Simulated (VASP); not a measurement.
Crystal: Pb.

```
Pb
1.0
     0.00000    2.47500    2.47500
     2.47500    0.00000    2.47500
     2.47500    2.47500    0.00000
Pb
1
Direct
  0.00000 0.00000 0.00000
```

Base run:

```yaml
Program: VASP 6.6.1
Functional: PBEsol
Potentials_or_basis: VASP PAW PBE potentials, release 64 (Pb_d)
Cutoff: 500 eV
k_mesh: 12 × 12 × 12
Occupations: gaussian, width 0.05 eV
Spin: no spin polarisation
```

Its results: band gap on the k mesh zero (bands 7 and 8 overlap by 8.97 eV); pressure -0.2 GPa.

Task: The run is repeated on the same cell with these changes: functional from PBEsol to RPBE. What comes out?

Result: Band gap on the k mesh zero (bands 7 and 8 overlap by 8.99 eV); pressure 4.3 GPa.

RPBE binds less tightly than PBEsol, so the same cell stands under more pressure.

Caveats: the PAW data sets were made with another functional, which shifts forces and pressure a little; spin-orbit coupling is left out, which moves the levels of the heavy elements; the cell stands under pressure (at least some runs).

Wall-clock times: PBEsol single point, 21 s on one MPI rank of Intel Xeon 8481C; RPBE single point, 42 s on one MPI rank of Intel Xeon (Emerald Rapids). Launch command: `mpirun -np 1 vasp_std > vasp.out`. This isn't a like-for-like benchmark. The hosts were shared, so the times are rough.
